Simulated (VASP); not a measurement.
# YIn5Te (P4/mmm) in VASP: single point with PBE

Aim: the single point of YIn5Te with PBE.

All numbers are computed with VASP 6.6.1; they aren't measurements. Logs are shortened: lines on timing, memory, paths and dates and some standing lists are left out, and cuts for length are marked.

### 1 The cell of the first run

It takes space group P4/mmm (No. 123, tetragonal). Conventional cell: a = 4.471 Å, b = 4.471 Å, c = 10.001 Å, α = 90.00°, β = 90.00°, γ = 90.00°. Within 4.2 Å of Y (site symmetry 4/mmm) lie 12 In at 3.16 to 3.41 Å. In (site symmetry 2mm) has 6 In at 3.16 to 3.41 Å and 2 Te at 3.30 Å and 2 Y at 3.41 Å within 4.2 Å. Within 4.2 Å of In (site symmetry 4/mmm) lie 4 Y at 3.16 Å and 8 In at 3.41 Å. Te (site symmetry 4/mmm) has 8 In at 3.30 Å and 4 Te at 4.47 Å within 4.5 Å.

The cell was generated, and may not be a known phase.

### 2 Single point, PBE

The input, INCAR:

```
  PREC = Accurate
  ENCUT = 520
  EDIFF = 1E-6
  ISMEAR = 0
  SIGMA = 0.1
  LREAL = F
  LASPH = T
  NELM = 60
  ALGO = Fast
  ISIF = 2
  LWAVE = F
  LCHARG = F
  GGA = PE
  NBANDS = 50
```

The input, KPOINTS:

```
Automatic mesh
0
Gamma
  8 8 4
```

The input, POSCAR:

```
YIn5Te
1.0
    4.4708529661      0.0000000000      0.0000000000
    0.0000000000      4.4708529661      0.0000000000
    0.0000000000      0.0000000000     10.0010925978
Y In Te
1 5 1
Direct
    0.0000000000      0.0000000000      0.0000000000
    0.0000000000      0.5000000000      0.2573443494
    0.0000000000      0.5000000000      0.7426556506
    0.5000000000      0.0000000000      0.2573443494
    0.5000000000      0.0000000000      0.7426556506
    0.5000000000      0.5000000000      0.0000000000
    0.0000000000      0.0000000000      0.5000000000
```

Potentials or basis: VASP PAW PBE potentials, release 64 (Y_sv, In_d, Te).

The run is started by

```
$ cat potpaw_PBE.64/Y_sv/POTCAR potpaw_PBE.64/In_d/POTCAR potpaw_PBE.64/Te/POTCAR > POTCAR
$ mpirun -np 1 vasp_std > vasp.out
```

OUTCAR:

```text
PREC = Accurate
   ENCUT = 520
   EDIFF = 1E-6
   ISMEAR = 0
   LREAL = F
   LASPH = T
   NELM = 60
   ISIF = 2
   GGA = PE

 ion  position               nearest neighbor table
   1  0.000  0.000  0.000-   6 3.16   6 3.16   6 3.16   6 3.16   2 3.41   2 3.41   3 3.41   3 3.41
                             4 3.41   5 3.41   4 3.41   5 3.41
   2  0.000  0.500  0.257-   4 3.16   4 3.16   4 3.16   4 3.16   7 3.30   7 3.30   1 3.41   1 3.41
                             6 3.41   6 3.41
   3  0.000  0.500  0.743-   5 3.16   5 3.16   5 3.16   5 3.16   7 3.30   7 3.30   1 3.41   1 3.41
                             6 3.41   6 3.41
   4  0.500  0.000  0.257-   2 3.16   2 3.16   2 3.16   2 3.16   7 3.30   7 3.30   1 3.41   1 3.41
                             6 3.41   6 3.41
   5  0.500  0.000  0.743-   3 3.16   3 3.16   3 3.16   3 3.16   7 3.30   7 3.30   1 3.41   1 3.41
                             6 3.41   6 3.41
   6  0.500  0.500  0.000-   1 3.16   1 3.16   1 3.16   1 3.16   5 3.41   2 3.41   4 3.41   5 3.41
                             3 3.41   2 3.41   3 3.41   4 3.41
   7  0.000  0.000  0.500-   2 3.30   3 3.30   4 3.30   5 3.30   2 3.30   3 3.30   4 3.30   5 3.30

  LATTYP: Found a simple tetragonal cell.
 ALAT       =     4.4708529661
 C/A-ratio  =     2.2369540384

  Lattice vectors:

 A1 = (   4.4708529661,   0.0000000000,   0.0000000000)
 A2 = (   0.0000000000,   4.4708529661,   0.0000000000)
 A3 = (   0.0000000000,   0.0000000000,  10.0010925978)

Analysis of symmetry for initial positions (statically):
=====================================================================
 Subroutine PRICEL returns:
 Original cell was already a primitive cell.

 Routine SETGRP: Setting up the symmetry group for a
 simple tetragonal supercell.

 Subroutine GETGRP returns: Found 16 space group operations
 (whereof 16 operations were pure point group operations)
 out of a pool of 16 trial point group operations.

The static configuration has the point symmetry D_4h.

Analysis of symmetry for dynamics (positions and initial velocities):
=====================================================================
 Subroutine PRICEL returns:
 Original cell was already a primitive cell.

 Routine SETGRP: Setting up the symmetry group for a
 simple tetragonal supercell.

 Subroutine GETGRP returns: Found 16 space group operations
 (whereof 16 operations were pure point group operations)
 out of a pool of 16 trial point group operations.

The dynamic configuration has the point symmetry D_4h.

 Subroutine INISYM returns: Found 16 space group operations
 (whereof 16 operations are pure point group operations),
[... 107 lines left out ...]
   LREAL  =      F    real-space projection
[... 7 lines left out ...]
   TEBEG  =    0.0;   TEEND  =   0.0 temperature during run
   PSTRESS=    0.0 pullay stress
   NELECT =      82.0000    total number of electrons
   NUPDOWN=      -1.0000    fix difference up-down
   EMIN   =  10.00;   EMAX   =-10.00  energy-range for DOS
   EFERMI =   0.00;   METHOD = LEGACY
   ISMEAR =     0;   SIGMA  =   0.10  broadening in eV -4-tet -1-fermi 0-gaus
   EFERMI_NEDOS =   21; number of points for ismear=-14 and -15
   IALGO  =     68    algorithm
   IMIX   =      4    mixing-type and parameters
     AMIX     =   0.40;   BMIX     =  1.00
     AMIX_MAG =   1.60;   BMIX_MAG =  1.00
  volume/ion in A,a.u.               =      28.56       192.72
  Fermi-wavevector in a.u.,A,eV,Ry     =   1.216382  2.298629 20.130984  1.479586
  Thomas-Fermi vector in A             =   2.351738
   LORBIT       =      0    0 simple, 1 ext, 2 COOP (PROOUT), +10 PAW based schemes
   GGA     = PE    functional components
   LHFCALC =     F    Hartree Fock is set to
   AEXX    =    0.0000 exact exchange contribution
   IVDW    =     0    specifies the selected vdW correction
   LEPSILON=     F    determine dielectric tensor
   LRPA    =     F    only Hartree local field effects (RPA)
 non-spin polarized calculation
 RMM-DIIS sequential band-by-band and
 Gauss-broadening in eV      SIGMA  =   0.10
  energy-cutoff  :      520.00
  volume of cell :      199.91
 maximum number of plane-waves:      5456
 NGX is ok and might be reduce to    36

 number of electron      82.0000037 magnetization

 Free energy of the ion-electron system (eV)
  ---------------------------------------------------
  ext. energy  EPLUGINS =         0.00000000
  ---------------------------------------------------
  free energy    TOTEN  =       -23.55145717 eV

  energy without entropy =      -23.53020654  energy(sigma->0) =      -23.54083186

 E-fermi :   6.3279     XC(G=0):  -9.7701

 val. band max:        6.3181587894   @ k =   0.2500   0.2500   0.5000
 cond. band min:       6.3304665975   @ k =   0.3750   0.2500   0.5000
 fundamental gap:      0.0123078081
 Fermi energy:         6.3278624204

 k-point     1 :       0.0000    0.0000    0.0000
  band No.  band energies     occupation
      1     -36.6692      2.00000
      2     -16.7337      2.00000
      3     -16.6478      2.00000
      4     -16.6478      2.00000
      5      -8.5603      2.00000
      6      -8.5574      2.00000
[... 1261 lines left out ...]
     49       9.8895      0.00000
     50      10.4379      0.00000

 [... further k-points ...]

------------------------ aborting loop because EDIFF is reached ----------------------------------------

  FORCE on cell =-STRESS in cart. coord.  units (eV):
  Direction    XX          YY          ZZ          XY          YZ          ZX
  --------------------------------------------------------------------------------------
  -------------------------------------------------------------------------------------
  Total       -0.0122514     -0.0122514     -0.0017332      0.0000000      0.0000000      0.0000000
  in kB       -0.0981899     -0.0981899     -0.0138909      0.0000000      0.0000000      0.0000000
  external PRESSURE =      -0.0700902 kB  Pullay stress =       0.0000000 kB

 VOLUME and BASIS-vectors are now :
 -----------------------------------------------------------------------------
  energy-cutoff  :      520.00
  volume of cell :      199.91
      direct lattice vectors                 reciprocal lattice vectors
     4.470852966  0.000000000  0.000000000     0.223670966  0.000000000  0.000000000
     0.000000000  4.470852966  0.000000000     0.000000000  0.223670966  0.000000000
     0.000000000  0.000000000 10.001092598     0.000000000  0.000000000  0.099989075

 POSITION                                       TOTAL-FORCE (eV/Angst)
 -----------------------------------------------------------------------------------
      0.00000      0.00000      0.00000         0.000000      0.000000      0.000000
      0.00000      2.23543      2.57372         0.000000     -0.000000      0.003720
      0.00000      2.23543      7.42737         0.000000     -0.000000     -0.003720
      2.23543      0.00000      2.57372         0.000000      0.000000      0.003720
      2.23543      0.00000      7.42737        -0.000000      0.000000     -0.003720
      2.23543      2.23543      0.00000         0.000000      0.000000      0.000000
      0.00000      0.00000      5.00055         0.000000      0.000000      0.000000
 -----------------------------------------------------------------------------------
    total drift:                                0.000000      0.000000     -0.000000

  FREE ENERGIE OF THE ION-ELECTRON SYSTEM (eV)
  ---------------------------------------------------
  free  energy   TOTEN  =       -23.5514571749 eV

  energy  without entropy=      -23.5302065447  energy(sigma->0) =      -23.54083186
```

stdout:

```text
POSCAR found type information on POSCAR Y InTe
 POSCAR found :  3 types and       7 ions
 scaLAPACK will be used
 LDA part: xc-table for (Slater+PW92), standard interpolation
 POSCAR, INCAR and KPOINTS ok, starting setup
 FFT: planning ... GRIDC
 FFT: planning ... GRID_SOFT
 FFT: planning ... GRID
 WAVECAR not read
 entering main loop
WARNING in EDDRMM: call to ZHEGV failed, returncode =   8  4     43
WARNING in EDDRMM: call to ZHEGV failed, returncode =   8  4      9
WARNING in EDDRMM: call to ZHEGV failed, returncode =   6  3     34
WARNING in EDDRMM: call to ZHEGV failed, returncode =   6  3      6
WARNING in EDDRMM: call to ZHEGV failed, returncode =   6  3     31
WARNING in EDDRMM: call to ZHEGV failed, returncode =   6  3     40
WARNING in EDDRMM: call to ZHEGV failed, returncode =   6  3     36
```

It took 15 min on 1 thread of Intel Xeon Platinum 8488C (Sapphire Rapids), shared host; peak memory 0.6 GiB.

What came out:

```yaml
Free_energy: -23.5515 eV
Pressure: 0.0 GPa
Largest_force: 0.004 eV/Å
Band_gap_on_the_k_mesh: zero (bands 41 and 42 overlap by 2.26 eV)
```

Forces on the atoms (eV/Å):
```
Y    0.000  0.000  0.000
In   0.000  0.000  0.004
In   0.000  0.000 -0.004
In   0.000  0.000  0.004
In   0.000  0.000 -0.004
In   0.000  0.000  0.000
Te   0.000  0.000  0.000
```

Caveat: spin-orbit coupling is left out, which moves the levels of the heavy elements.
